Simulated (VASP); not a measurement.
Set up this calculation in VASP 6.6.1, as the native input.

* Task: single point
* Functional: PBE
* Potentials or basis: VASP PAW PBE potentials, release 64 (Si, C)
* Cutoff: 600 eV
* k mesh: 8 × 8 × 8
* Occupations: gaussian, width 0.05 eV
* Spin: no spin polarisation
* Dipole correction: no
* Further INCAR settings: ALGO = Normal; EDIFF = 1e-06; NBANDS = 11

The structure of SiC lies in POSCAR:

```
SiC
1.0
    0.0000000000      2.1790000000      2.1790000000
    2.1790000000      0.0000000000      2.1790000000
    2.1790000000      2.1790000000      0.0000000000
Si C
1 1
Direct
    0.0000000000      0.0000000000      0.0000000000
    0.2500000000      0.2500000000      0.2500000000
```

These files were run (other wordings do the same):

INCAR

```
ALGO = Normal
EDIFF = 1E-6
ENCUT = 600
GGA = PE
GGA_COMPAT = F
ISIF = 2
ISMEAR = 0
LASPH = T
LCHARG = F
LREAL = F
LWAVE = F
NBANDS = 11
NELM = 120
PREC = Accurate
SIGMA = 0.05
```

KPOINTS

```
k-points
0
Gamma
  8 8 8
```

Potentials or basis: VASP PAW PBE potentials, release 64 (Si, C).

Launch:

```sh
$ cat potpaw_PBE.64/Si/POTCAR potpaw_PBE.64/C/POTCAR > POTCAR
$ mpirun -np 1 vasp_std > vasp.out
```

It gave:

| Item | Value |
| --- | --- |
| Pressure | 3.1 GPa |
| Band gap on the k mesh | 1.36 eV (least direct gap 4.54 eV) |

Caveat: the cell stands under pressure.

Wall time 10 s on 1 thread of Intel Xeon 8481C (shared host), peak memory 0.15 GiB.
